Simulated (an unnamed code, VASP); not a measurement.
## One calculation of Fe, two programs

INCAR

```
ALGO = Normal ; EDIFF = 1E-6
ENCUT = 520 ; GGA = PE
ISIF = 2 ; ISMEAR = -1
ISPIN = 2 ; LASPH = T
LCHARG = T ; LELF = T
LMAXMIX = 4 ; LORBIT = 11
LREAL = F ; LVHAR = T
LWAVE = F ; MAGMOM = 2.5 2.5
NBANDS = 19 ; NELM = 150
PREC = Accurate ; SIGMA = 0.1
```

The input KPOINTS:

```
k-points
0
Gamma
  17 17 10
```

Contents of POSCAR:

```
Fe
1.0
   -1.4156766670      1.4156766670      1.4156766670
    1.4156766670     -1.4156766670      1.4156766670
    2.8313533341      2.8313533341      0.0000000000
Fe
2
Direct
    0.0000000000      0.0000000000      0.0000000000
    0.5000000000      0.5000000000      0.5000000000
```

Input for the unnamed code:

```yaml
crystal:
  lattice:
    - [-1.415676667, 1.415676667, 1.415676667]
    - [1.415676667, -1.415676667, 1.415676667]
    - [2.8313533341, 2.8313533341, 0.0]
  atoms:
    - { symbol: Fe, position: [0.0, 0.0, 0.0], spin: 2.5 }
    - { symbol: Fe, position: [0.5, 0.5, 0.5], spin: 2.5 }
magnetization:
  spin_polarized: true
kpoints:
  mp_grid: { grid: [17, 17, 10] }
scf:
  occupations: { method: fermi_dirac, width: 0.1 }
hamiltonian:
  xc: pbe
  pseudopotentials: { kind: all_electron, lapw: { basis_error: 0.001 } }
output:
  forces: true
  stress: true
  eigenvalues: true
```

Alike in both runs: task single point; functional PBE; k mesh 17 × 17 × 10; occupations fermi-dirac, width 0.1 eV; collinear spin.

```csv
,VASP,unnamed code
version,VASP 6.6.1,unnamed code
potentials or method,"VASP PAW PBE potentials, release 64 (Fe), cutoff 520 eV","all-electron LAPW, scalar-relativistic"
```

```csv
,VASP,unnamed code,unnamed code less VASP
pressure (GPa),-0.1,-0.1,-0.02
net moment per atom (μB),2.18,2.15,-0.024
size of the moment on the site where the two differ most (μB),2.17,2.21,+0.034
```

Site moments also hang on the region over which each program counts them. The unnamed code ran all-electron here, and VASP with PAW potentials.

How long it took:

|  | unnamed code | VASP |
| --- | --- | --- |
| wall time | 39 s | not given |
| run on | 2 threads | 1 core |
| processor | AMD EPYC 9R45 (Zen 5) | AMD EPYC 7R43 (Zen 3) |
| launch command | `dft run input.yaml --threads 2 --pin off --max-ram 6144MiB --backend cpu --events-out ev --progress --plain --runs-dir out` | `mpirun -np 1 vasp_std > vasp.out` |

Each time is that of a single run on a host shared with other jobs, which can slow it. A time includes anything else that the run computed. The unnamed code was a development build. These times show the scale of the cost.
